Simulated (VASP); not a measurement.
# ZnS (P6_3mc) in VASP: further runs

The runs below take ZnS through single point, with LDA.

Program: VASP 6.6.1. These are calculated values, not measurements. Logs are shortened: lines on timing, memory, paths and dates and some standing lists are left out, and cuts for length are marked.

**1. The cell of the first run**

Symmetry: P6_3mc, No. 186, hexagonal system. Conventional cell: a = 3.701 Å, b = 3.701 Å, c = 6.081 Å, α = 90.00°, β = 90.00°, γ = 120.00°. Zn (site symmetry 3m) has 4 S at 2.27 Å within 3.0 Å. Within 3.0 Å of S (site symmetry 3m) lie 4 Zn at 2.27 Å.

**2. Single point, LDA (strained cell)**

Input file INCAR:

```
SYSTEM = ZnS
PREC     = Accurate       ! precision mode
ENCUT    = 500            ! plane-wave cutoff, eV
EDIFF    = 1E-6           ! SCF threshold, eV
ISMEAR   = 0              ! smearing method
SIGMA    = 0.02           ! smearing width, eV
LREAL    = .FALSE.        ! projectors in reciprocal space
LASPH    = .TRUE.         ! aspherical terms in the spheres
NELM     = 120            ! most SCF steps
ALGO     = Normal         ! electronic algorithm
ISIF     = 2              ! what is computed and relaxed
LWAVE    = .FALSE.        ! write WAVECAR
LCHARG   = .FALSE.        ! write CHGCAR
GGA      = CA             ! functional
NBANDS   = 26             ! bands
GGA_COMPAT= .FALSE.
```

Input file KPOINTS:

```
regular mesh
0
G
  9 9 4
  0 0 0
```

Input file POSCAR:

```
ZnS
1.0
    3.7008393700      0.0000000000      0.0000000000
   -1.8504196850      3.2050209097      0.0000000000
    0.0000000000      0.0000000000      6.0811124887
Zn S
2 2
Direct
    0.3333333333      0.6666666667      0.0006790698
    0.6666666667      0.3333333333      0.5006790698
    0.3333333333      0.6666666667      0.3743209302
    0.6666666667      0.3333333333      0.8743209302
```

Potentials or basis: VASP PAW LDA potentials, release 64 (Zn, S).

The run is started by

```bash
cat potpaw_LDA.64/Zn/POTCAR potpaw_LDA.64/S/POTCAR > POTCAR
mpirun -np 1 vasp_std > vasp.out
```

OUTCAR:

```text
SYSTEM = ZnS
   PREC = Accurate
   ENCUT = 500
   EDIFF = 1E-6
   ISMEAR = 0
   LREAL = .FALSE.
   LASPH = .TRUE.
   NELM = 120
   ISIF = 2
   GGA = CA

 ion  position               nearest neighbor table
   1  0.333  0.667  0.001-   4 2.27   4 2.27   4 2.27   3 2.27
   2  0.667  0.333  0.501-   3 2.27   3 2.27   3 2.27   4 2.27
   3  0.333  0.667  0.374-   2 2.27   2 2.27   2 2.27   1 2.27
   4  0.667  0.333  0.874-   1 2.27   1 2.27   1 2.27   2 2.27

  LATTYP: Found a hexagonal cell.
 ALAT       =     3.7008393700
 C/A-ratio  =     1.6431711514

  Lattice vectors:

 A1 = (   3.7008393700,   0.0000000000,   0.0000000000)
 A2 = (  -1.8504196850,   3.2050209097,   0.0000000000)
 A3 = (   0.0000000000,   0.0000000000,   6.0811124887)

Analysis of symmetry for initial positions (statically):
=====================================================================
 Subroutine PRICEL returns:
 Original cell was already a primitive cell.

 Routine SETGRP: Setting up the symmetry group for a
 hexagonal supercell.

 Subroutine GETGRP returns: Found 12 space group operations
 (whereof  6 operations were pure point group operations)
 out of a pool of 24 trial point group operations.

The static configuration has the point symmetry C_3v.
 The point group associated with its full space group is C_6v.

Analysis of symmetry for dynamics (positions and initial velocities):
=====================================================================
 Subroutine PRICEL returns:
 Original cell was already a primitive cell.

 Routine SETGRP: Setting up the symmetry group for a
 hexagonal supercell.

 Subroutine GETGRP returns: Found 12 space group operations
 (whereof  6 operations were pure point group operations)
 out of a pool of 24 trial point group operations.

The dynamic configuration has the point symmetry C_3v.
 The point group associated with its full space group is C_6v.

 Subroutine INISYM returns: Found 12 space group operations
 (whereof  6 operations are pure point group operations),
 and found     1 'primitive' translations

----------------------------------------------------------------------------------------

                                     Primitive cell

  volume of cell :      72.1297

  direct lattice vectors                    reciprocal lattice vectors
     3.700839370  0.000000000  0.000000000     0.270208972  0.156005222  0.000000000
    -1.850419685  3.205020910  0.000000000     0.000000000  0.312010445  0.000000000
     0.000000000  0.000000000  6.081112489     0.000000000  0.000000000  0.164443595

  length of vectors
     3.700839370  3.700839370  6.081112489     0.312010445  0.312010445  0.164443595

  position of ions in fractional coordinates (direct lattice)
     0.333333333  0.666666667  0.000679070
     0.666666667  0.333333333  0.500679070
     0.333333333  0.666666667  0.374320930
     0.666666667  0.333333333  0.874320930

  ion indices of the primitive-cell ions
   primitive index   ion index
                 1           1
                 2           2
                 3           3
                 4           4

----------------------------------------------------------------------------------------

 KPOINTS: regular mesh

Automatic generation of k-mesh.
 Grid dimensions read from file:
 generate k-points for:    9    9    4

 Generating k-lattice:

  Cartesian coordinates                     Fractional coordinates (reciprocal lattice)
     0.030023219  0.017333914  0.000000000     0.111111111  0.000000000  0.000000000
     0.000000000  0.034667827  0.000000000     0.000000000  0.111111111  0.000000000
     0.000000000  0.000000000  0.041110899     0.000000000  0.000000000  0.250000000

  Length of vectors
     0.034667827  0.034667827  0.041110899

  Shift w.r.t. Gamma in fractional coordinates (k-lattice)
     0.000000000  0.000000000  0.000000000

 Subroutine IBZKPT returns following result:
 ===========================================

 Found     36 irreducible k-points:

 Following reciprocal coordinates:
            Coordinates               Weight
  0.000000  0.000000  0.000000      1.000000
  0.111111  0.000000  0.000000      6.000000
  0.222222  0.000000  0.000000      6.000000
  0.333333  0.000000  0.000000      6.000000
  0.444444  0.000000  0.000000      6.000000
  0.111111  0.111111  0.000000      6.000000
[... 16 lines left out ...]
  0.333333  0.222222  0.250000     24.000000
  0.333333  0.333333  0.250000      4.000000
 [... further k-points ...]
   k-points           NKPTS =     36   k-points in BZ     NKDIM =     36   number of bands    NBANDS=     26
   number of dos      NEDOS =    301   number of ions     NIONS =      4
   total plane-waves  NPLWV =  37632
   dimension x,y,z NGX =    28 NGY =   28 NGZ =   48
   dimension x,y,z NGXF=    56 NGYF=   56 NGZF=   96
   ions per type =               2   2
   NGX,Y,Z   is equivalent  to a cutoff of  12.58, 12.58, 13.12 a.u.
   NGXF,Y,Z  is equivalent  to a cutoff of  25.16, 25.16, 26.24 a.u.
 SYSTEM =  ZnS
   PREC   = accura    normal or accurate (medium, high low for compatibility)
   ISTART =      0    job   : 0-new  1-cont  2-samecut
   ICHARG =      2    charge: 1-file 2-atom 10-const
   ISPIN  =      1    spin polarized calculation?
   LNONCOLLINEAR =      F non collinear calculations
   LSORBIT =      F    spin-orbit coupling
   LASPH  =      T    aspherical Exc in radial PAW
   ENCUT  =  500.0 eV  36.75 Ry    6.06 a.u.   6.75  6.75 11.09*2*pi/ulx,y,z
   NELM   =    120;   NELMIN=  2; NELMDL= -5     # of ELM steps
   EDIFF  = 0.1E-05   stopping-criterion for ELM
   LREAL  =      F    real-space projection
   EDIFFG = 0.1E-04   stopping-criterion for IOM
   NSW    =      0    number of steps for IOM
   IBRION =     -1    ionic relax: 0-MD 1-quasi-New 2-CG
   NFREE  =      0    steps in history (QN), initial steepest desc. (CG)
   ISIF   =      2    stress and relaxation
   ISYM   =      2    0-nonsym 1-usesym 2-fastsym
   POTIM  = 0.5000    time-step for ionic-motion
   TEBEG  =    0.0;   TEEND  =   0.0 temperature during run
   PSTRESS=    0.0 pullay stress
   NELECT =      36.0000    total number of electrons
   NUPDOWN=      -1.0000    fix difference up-down
   EMIN   =  10.00;   EMAX   =-10.00  energy-range for DOS
   EFERMI =   0.00;   METHOD = LEGACY
   ISMEAR =     0;   SIGMA  =   0.02  broadening in eV -4-tet -1-fermi 0-gaus
   EFERMI_NEDOS =   21; number of points for ismear=-14 and -15
   IALGO  =     38    algorithm
   IMIX   =      4    mixing-type and parameters
     AMIX     =   0.40;   BMIX     =  1.00
     AMIX_MAG =   1.60;   BMIX_MAG =  1.00
  volume/ion in A,a.u.               =      18.03       121.69
  Fermi-wavevector in a.u.,A,eV,Ry     =   1.298587  2.453973 22.943877  1.686327
  Thomas-Fermi vector in A             =   2.429905
   LORBIT       =      0    0 simple, 1 ext, 2 COOP (PROOUT), +10 PAW based schemes
   GGA     = CA    functional components
   LHFCALC =     F    Hartree Fock is set to
   AEXX    =    0.0000 exact exchange contribution
   IVDW    =     0    specifies the selected vdW correction
   LEPSILON=     F    determine dielectric tensor
   LRPA    =     F    only Hartree local field effects (RPA)
 non-spin polarized calculation
 Gauss-broadening in eV      SIGMA  =   0.02
  energy-cutoff  :      500.00
  volume of cell :       72.13
 maximum number of plane-waves:      1850
 NGX is ok and might be reduce to    28

 number of electron      36.0000007 magnetization

 Free energy of the ion-electron system (eV)
  ---------------------------------------------------
  ext. energy  EPLUGINS =         0.00000000
  ---------------------------------------------------
  free energy    TOTEN  =       -16.37961119 eV

  energy without entropy =      -16.37961119  energy(sigma->0) =      -16.37961119

 E-fermi :   2.9715     XC(G=0): -10.4505

 val. band max:        2.8437303538   @ k =   0.0000   0.0000   0.0000
 cond. band min:       5.2134017946   @ k =   0.0000   0.0000   0.0000
 fundamental gap:      2.3696714408
 Fermi energy:         2.9715263735

 k-point     1 :       0.0000    0.0000    0.0000
  band No.  band energies     occupation
      1     -10.9680      2.00000
      2      -9.8386      2.00000
      3      -4.0725      2.00000
      4      -4.0489      2.00000
      5      -4.0489      2.00000
      6      -3.9543      2.00000
[... 18 lines left out ...]
     25      10.4569      0.00000
     26      12.2601      0.00000

 k-point     2 :       0.1111    0.0000    0.0000
  band No.  band energies     occupation
      1     -10.8696      2.00000
      2      -9.7823      2.00000
      3      -4.0668      2.00000
      4      -4.0468      2.00000
      5      -4.0297      2.00000
      6      -3.9468      2.00000
[... 18 lines left out ...]
     25      10.8751      0.00000
     26      11.5361      0.00000

 k-point     3 :       0.2222    0.0000    0.0000
  band No.  band energies     occupation
      1     -10.5968      2.00000
      2      -9.6423      2.00000
      3      -4.0880      2.00000
      4      -4.0089      2.00000
      5      -3.9866      2.00000
      6      -3.9039      2.00000
[... 18 lines left out ...]
     25      11.0681      0.00000
     26      11.7858      0.00000

 k-point     4 :       0.3333    0.0000    0.0000
  band No.  band energies     occupation
      1     -10.2247      2.00000
      2      -9.5018      2.00000
      3      -4.0902      2.00000
      4      -3.9720      2.00000
      5      -3.9502      2.00000
      6      -3.7936      2.00000
[... 18 lines left out ...]
     25      11.5209      0.00000
     26      12.7688      0.00000

 k-point     5 :       0.4444    0.0000    0.0000
  band No.  band energies     occupation
      1      -9.9067      2.00000
      2      -9.4550      2.00000
      3      -4.0713      2.00000
      4      -3.9347      2.00000
      5      -3.8867      2.00000
      6      -3.7445      2.00000
[... 18 lines left out ...]
     25      11.9239      0.00000
     26      14.2943      0.00000

 k-point     6 :       0.1111    0.1111    0.0000
  band No.  band energies     occupation
      1     -10.6836      2.00000
      2      -9.6840      2.00000
      3      -4.0717      2.00000
      4      -4.0149      2.00000
      5      -4.0093      2.00000
      6      -3.9284      2.00000
[... 427 lines left out ...]
 k-point    21 :       0.4444    0.1111    0.2500
  band No.  band energies     occupation
      1      -9.7500      2.00000
      2      -9.5005      2.00000
      3      -4.0676      2.00000
      4      -3.9324      2.00000
      5      -3.9121      2.00000
      6      -3.7425      2.00000
[... 18 lines left out ...]
     25      12.3900      0.00000
     26      13.4329      0.00000

 k-point    22 :       0.2222    0.2222    0.2500
  band No.  band energies     occupation
      1      -9.9503      2.00000
      2      -9.5400      2.00000
      3      -4.0089      2.00000
      4      -4.0077      2.00000
      5      -3.8728      2.00000
      6      -3.8332      2.00000
[... 18 lines left out ...]
     25      11.1059      0.00000
     26      12.3457      0.00000

 k-point    23 :       0.3333    0.2222    0.2500
  band No.  band energies     occupation
      1      -9.6993      2.00000
      2      -9.4924      2.00000
      3      -4.0163      2.00000
      4      -3.9263      2.00000
      5      -3.8540      2.00000
      6      -3.7369      2.00000
[... 18 lines left out ...]
     25      12.1110      0.00000
     26      12.7229      0.00000

 k-point    24 :       0.3333    0.3333    0.2500
  band No.  band energies     occupation
      1      -9.5444      2.00000
      2      -9.5444      2.00000
      3      -4.0057      2.00000
      4      -3.8713      2.00000
      5      -3.8713      2.00000
      6      -3.7259      2.00000
[... 18 lines left out ...]
     25      12.8005      0.00000
     26      13.1117      0.00000

 [... further k-points ...]

------------------------ aborting loop because EDIFF is reached ----------------------------------------

  FORCE on cell =-STRESS in cart. coord.  units (eV):
  Direction    XX          YY          ZZ          XY          YZ          ZX
  --------------------------------------------------------------------------------------
  -------------------------------------------------------------------------------------
  Total        1.3517741      1.3517741      1.4184443      0.0000000     -0.0000000      0.0000000
  in kB       30.0262139     30.0262139     31.5071216      0.0000000     -0.0000000      0.0000000
  external PRESSURE =      30.5198498 kB  Pullay stress =       0.0000000 kB

 VOLUME and BASIS-vectors are now :
 -----------------------------------------------------------------------------
  energy-cutoff  :      500.00
  volume of cell :       72.13
      direct lattice vectors                 reciprocal lattice vectors
     3.700839370  0.000000000  0.000000000     0.270208972  0.156005222  0.000000000
    -1.850419685  3.205020910  0.000000000     0.000000000  0.312010445  0.000000000
     0.000000000  0.000000000  6.081112489     0.000000000  0.000000000  0.164443595

 POSITION                                       TOTAL-FORCE (eV/Angst)
 -----------------------------------------------------------------------------------
     -0.00000      2.13668      0.00413         0.000000     -0.000000      0.000605
      1.85042      1.06834      3.04469         0.000000     -0.000000      0.000605
     -0.00000      2.13668      2.27629         0.000000     -0.000000     -0.000605
      1.85042      1.06834      5.31684        -0.000000      0.000000     -0.000605
 -----------------------------------------------------------------------------------
    total drift:                               -0.000001     -0.000001      0.000022

  FREE ENERGIE OF THE ION-ELECTRON SYSTEM (eV)
  ---------------------------------------------------
  free  energy   TOTEN  =       -16.3796111884 eV

  energy  without entropy=      -16.3796111884  energy(sigma->0) =      -16.37961119
```

Run time: 86 s. Hardware: 1 thread of Intel Xeon 8259CL, shared host; peak memory 0.19 GiB.

What came out:

```yaml
Free_energy: -16.3796 eV
Pressure: 3.1 GPa
Band_gap_on_the_k_mesh: 2.37 eV
```

Caveat: the cell differs from its parent crystal (strained cell); the cell stands under pressure.

**3. Single point, LDA**

Input file INCAR:

```
ALGO     = Normal         # electronic algorithm
EDIFF    = 1E-6           # SCF threshold, eV
ENCUT    = 500            # plane-wave cutoff, eV
GGA      = CA             # functional
GGA_COMPAT= False        
ISIF     = 2              # what is computed and relaxed
ISMEAR   = 0              # smearing method
LASPH    = True           # aspherical terms in the spheres
LCHARG   = True           # write CHGCAR
LELF     = True           # ELF
LREAL    = False          # projectors in reciprocal space
LVHAR    = True         
LWAVE    = False          # write WAVECAR
NBANDS   = 26             # bands
NELM     = 120            # most SCF steps
PREC     = Accurate       # precision mode
SIGMA    = 0.01           # smearing width, eV
```

Input file KPOINTS:

```
k-points
0
Gamma
  9 9 4
```

POSCAR is that of step 2.

Potentials or basis: VASP PAW LDA potentials, release 64 (Zn, S).

The run is started by

```bash
cat potpaw_LDA.64/Zn/POTCAR potpaw_LDA.64/S/POTCAR > POTCAR
mpirun -np 1 vasp_std > vasp.out
```

It took 83 s on 1 thread of Intel Xeon 8259CL, shared host; peak memory 0.19 GiB.

Results (log left out):

* Free energy: -16.3796 eV
* Pressure: 3.1 GPa
* Band gap on the k mesh: 2.37 eV

Stress tensor (GPa, compression positive):
```
3.00 0.00 0.00
0.00 3.00 0.00
0.00 0.00 3.15
```

Levels at points of the mesh, in eV from the valence-band top:
| k point | band 16 | band 17 | band 18 | band 19 | band 20 | band 21 |
| --- | --- | --- | --- | --- | --- | --- |
| (0.00, 0.00, 0.00) | -0.11 | 0.00 | 0.00 | 2.37 | 3.07 | 6.10 |
| (0.00, 0.00, 0.50) | -0.55 | -0.55 | -0.55 | 3.61 | 3.61 | 6.59 |

Caveat: the cell stands under pressure.
